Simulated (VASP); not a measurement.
Write the native input for VASP 6.6.1 that does the following.

```
Task                   : single point
Functional             : LDA
Potentials or basis    : VASP PAW LDA potentials, release 64 (La)
Cutoff                 : 520 eV
k mesh                 : 7 × 7 × 10
Occupations            : fermi-dirac, width 0.1 eV
Spin                   : no spin polarisation
Dipole correction      : no
Further INCAR settings : ALGO = Normal; EDIFF = 1e-07; NBANDS = 24
```

The structure of La lies in POSCAR:

```
La
1.0
    5.6507891888      0.0000000000      0.0000000000
   -2.8253945944      4.8937269890      0.0000000000
    0.0000000000      0.0000000000      3.3853862241
La
3
Direct
    1.0000000000      1.0000000000      0.0000000000
    0.3333333333      0.6666666667      0.5000000000
    0.6666666667      0.3333333333      0.5000000000
```

This isn't the form of La at room conditions, which is double hcp.

The input as run:

INCAR

```
  ALGO = Normal
  EDIFF = 1E-7
  ENCUT = 520
  ISIF = 2
  ISMEAR = -1
  LASPH = True
  LCHARG = False
  LREAL = False
  LWAVE = False
  NBANDS = 24
  NELM = 100
  PREC = Accurate
  SIGMA = 0.1
```

KPOINTS

```
k-points
0
Gamma
  7 7 10
```

Potentials or basis: VASP PAW LDA potentials, release 64 (La).

Run with:

```console
$ cat potpaw_LDA.64/La/POTCAR > POTCAR
$ mpirun -np 1 vasp_std > vasp.out
```

It gave:

The pressure is 1.2 GPa and the band gap on the k mesh is zero (an odd number of electrons rules out a gap without spin polarisation).

Caveat: spin-orbit coupling is left out, which moves the levels of the heavy elements.

It took 4.4 min on 1 thread of Intel Xeon 8259CL, with other jobs on the host, peak memory 0.25 GiB.
